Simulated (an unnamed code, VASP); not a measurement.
One calculation of Os, two programs

```
Os
1.0
     2.95588    0.00000    0.00000
    -1.47794    2.55987    0.00000
     0.00000    0.00000    8.05057
Os
4
Direct
  0.00000 0.00000 0.25000
  0.00000 0.00000 0.75000
  0.33333 0.66667 0.75000
  0.66667 0.33333 0.25000
```

Alike in both runs: task relaxation of cell and atoms; functional PBE; k mesh 6 × 6 × 2; occupations gaussian, width 0.1 eV; no spin polarisation.

|  | VASP | unnamed code |
| --- | --- | --- |
| version | VASP 6.6.1 | unnamed code |
| potentials or method | VASP PAW PBE potentials, release 64 (Os), cutoff 600 eV | scalar-relativistic, plane waves, PAW |
| valence electrons in the cell | 32 | 64 |

```tsv
	VASP	unnamed code	unnamed code less VASP
gap on the k mesh at the Fermi level, each at its own relaxed structure (eV)	none	none	-
relaxed volume (Å³/atom)	18.83	18.93	+0.097
relaxed length of the cell vector where the two differ most in proportion (Å)	4.197	4.209	+0.0115
```

A gap of «none» marks a metal or a gap that the smearing closes. VASP's potentials hold 32 valence electrons a cell and the unnamed code's 64, so a difference there can come from the potentials and not from the codes.

The k mesh is coarse, so the values compare programs but aren't converged. Spin-orbit coupling is off throughout. Noted on VASP's run: the volume moved by over 15 %.
